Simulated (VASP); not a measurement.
Input of a VASP 6.6.1 run:

The input INCAR:

```
PREC = Accurate
ENCUT = 400
EDIFF = 1E-6
ISMEAR = 0
SIGMA = 0.04
LREAL = F
LASPH = T
NELM = 120
ALGO = Normal
ISIF = 2
LWAVE = F
LCHARG = F
LDIPOL = T
IDIPOL = 3
DIPOL = 0.5 0.5 0.377
GGA = CA
NBANDS = 19
GGA_COMPAT = F
NELMDL = -8
```

File KPOINTS:

```
regular mesh
0
Gamma
  12 12 1
```

The input POSCAR:

```
ZrS2
1.0
    3.6575606619      0.0000000000      0.0000000000
   -1.8287803309      3.1675404491      0.0000000000
    0.0000000000      0.0000000000     24.0600000000
S Zr
2 1
Direct
    0.3333333333      0.6666666667      0.3178168870
    0.6666666667      0.3333333333      0.4358342108
    0.0000000000      0.0000000000      0.3765758894
```

Potentials or basis: VASP PAW LDA potentials, release 64 (S, Zr_sv).

Command:

```sh
$ cat potpaw_LDA.64/S/POTCAR potpaw_LDA.64/Zr_sv/POTCAR > POTCAR
$ mpirun -np 1 vasp_std > vasp.out
```

Task: What does it give for the band gap on the k mesh?

Result: 1.12 eV, indirect (least direct gap 1.58 eV).

Task: Predict the largest force.

Result: 0.093 eV/Å.

Forces on the atoms (eV/Å):
```
S    0.000  0.000 -0.020
S    0.000  0.000 -0.074
Zr   0.000  0.000  0.093
```

The LDA single point behind this (3 atoms in its input) took 3.6 min of wall time on one MPI rank of Intel Xeon 8259CL. The host was shared with other jobs, which can slow a run.
